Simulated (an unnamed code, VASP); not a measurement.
## SrO in VASP and in the unnamed code

INCAR

```
SYSTEM = SrO
ALGO = Normal
EDIFF = 1E-6
ENCUT = 600
GGA = PS
GGA_COMPAT = .False.
ISIF = 2
ISMEAR = 0
LASPH = .True.
LCHARG = .False.
LREAL = .False.
LWAVE = .False.
NBANDS = 15
NELM = 120
PREC = Accurate
SIGMA = 0.02
```

File KPOINTS:

```
k-points
0
Gamma
  8 8 8
  0 0 0
```

Contents of POSCAR:

```
SrO
1.0
    3.5467055314      0.0000000000      0.0000000000
    0.0000000000      3.5467055314      0.0000000000
    0.0000000000      0.0000000000      3.5467055314
Sr O
1 1
Direct
    0.0000000000      0.0000000000      0.0000000000
    0.5000000000      0.5000000000      0.5000000000
```

Input for the unnamed code:

```yaml
crystal:
  lattice:
    - [3.5467055314, 0.0, 0.0]
    - [0.0, 3.5467055314, 0.0]
    - [0.0, 0.0, 3.5467055314]
  atoms:
    - { symbol: Sr, position: [0.0, 0.0, 0.0] }
    - { symbol: O, position: [0.5, 0.5, 0.5] }
basis:
  ecutwfc: 420
kpoints:
  mp_grid: { grid: [8, 8, 8] }
hamiltonian:
  xc: pbesol
scf:
  occupations: { method: gaussian, width: 0.02 }
output:
  forces: true
  stress: true
  eigenvalues: true
```

Alike in both runs: task single point; functional PBEsol; k mesh 8 × 8 × 8; occupations gaussian, width 0.02 eV; no spin polarisation.

|  | VASP | unnamed code |
| --- | --- | --- |
| version | VASP 6.6.1 | unnamed code |
| potentials or method | VASP PAW PBE potentials, release 64 (Sr_sv, O), cutoff 600 eV | scalar-relativistic, plane waves, PAW |
| valence electrons in the cell | 16 | 16 |

The unnamed code gave:

```
gap on the k mesh at the Fermi level (eV) : 1.42
least direct gap on the mesh (eV)         : 1.58
pressure (GPa)                            : -16.4
```

Question: Which values does VASP return?

Answer: gap on the k mesh at the Fermi level (eV): 1.41; least direct gap on the mesh (eV): 1.57; pressure (GPa): -16.3.

VASP's potentials were made for PBE, not for PBEsol.

Cost of the runs:

|  | VASP | unnamed code |
| --- | --- | --- |
| wall time | not given | 1.5 s |
| run on | 1 core | 1 thread |
| processor | Intel Xeon 6975P-C (Granite Rapids) | not recorded |
| launch command | `mpirun -np 1 vasp_std > vasp.out` | `dft run input.yaml --threads 1 --pin off --max-ram 1331MiB --backend cpu --events-out ev --progress --plain --runs-dir out` |

Each run was timed once on a host shared with other jobs, which can slow it. A time includes anything else that the run computed. The unnamed code was a development build.
